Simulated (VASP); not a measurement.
Wanted: the native input for a VASP 6.6.1 run.

```yaml
Task: single point
Functional: r2SCAN
Potentials_or_basis: VASP PAW PBE potentials, release 64 (V_sv, N)
Cutoff: 660 eV
k_mesh: 4 × 4 × 4, shifted
Occupations: fermi-dirac, width 0.1 eV
Spin: no spin polarisation
Dipole_correction: no
Further_INCAR_settings: ALGO = Normal; EDIFF = 1e-06; NBANDS = 16
```

VN:

```xyz
2
Lattice="0.0000 2.0609 2.0609 2.0609 0.0000 2.0609 2.0609 2.0609 0.0000" Properties=species:S:1:pos:R:3 pbc="T T T"
V     0.0000    0.0000    0.0000
N     2.0609    2.0609    2.0609
```

These files were run (other wordings do the same):

POSCAR

```
VN
1.0
    0.0000000000      2.0608700000      2.0608700000
    2.0608700000      0.0000000000      2.0608700000
    2.0608700000      2.0608700000      0.0000000000
V N
1 1
Direct
    0.0000000000      0.0000000000      0.0000000000
    0.5000000000      0.5000000000      0.5000000000
```

INCAR.step1

```
SYSTEM = VN
  PREC = Accurate
  ENCUT = 660
  ISMEAR = -1
  SIGMA = 0.1
  LREAL = .False.
  LASPH = .True.
  NELM = 120
  NBANDS = 16
  GGA = PE
  ALGO = Normal
  EDIFF = 1E-5
  LWAVE = .True.
  LCHARG = .False.
  GGA_COMPAT = .False.
```

INCAR.step2

```
SYSTEM = VN
  PREC = Accurate
  ENCUT = 660
  EDIFF = 1E-6
  ISMEAR = -1
  SIGMA = 0.1
  LREAL = .False.
  LASPH = .True.
  NELM = 120
  ALGO = Normal
  ISIF = 2
  LWAVE = .False.
  LCHARG = .True.
  METAGGA = R2SCAN
  LMIXTAU = .True.
  LELF = .True.
  LVHAR = .True.
  NBANDS = 16
  ISTART = 1
  GGA_COMPAT = .False.
```

KPOINTS

```
Automatic mesh
0
Gamma
  4 4 4
  0.5 0.5 0.5
```

Potentials or basis: VASP PAW PBE potentials, release 64 (V_sv, N).

Command:

```sh
$ cat potpaw_PBE.64/V_sv/POTCAR potpaw_PBE.64/N/POTCAR > POTCAR
$ cp INCAR.step1 INCAR
$ mpirun -np 1 vasp_std > vasp.out
$ cp INCAR.step2 INCAR
$ mpirun -np 1 vasp_std > vasp.out
```

It gave:

```
Pressure               : -3.8 GPa
Band gap on the k mesh : zero (bands 9 and 10 overlap by 1.46 eV)
```

Caveat: the k points lie up to 0.66 Å⁻¹ apart, too coarse for converged energies and pressures of a metal; the PAW data sets were made with another functional, which shifts forces and pressure a little; the run has no spin polarisation.

It took 12 s on 1 thread of Intel(R) Xeon(R) Platinum 8488C (Sapphire Rapids), on a shared host, peak memory 0.14 GiB.
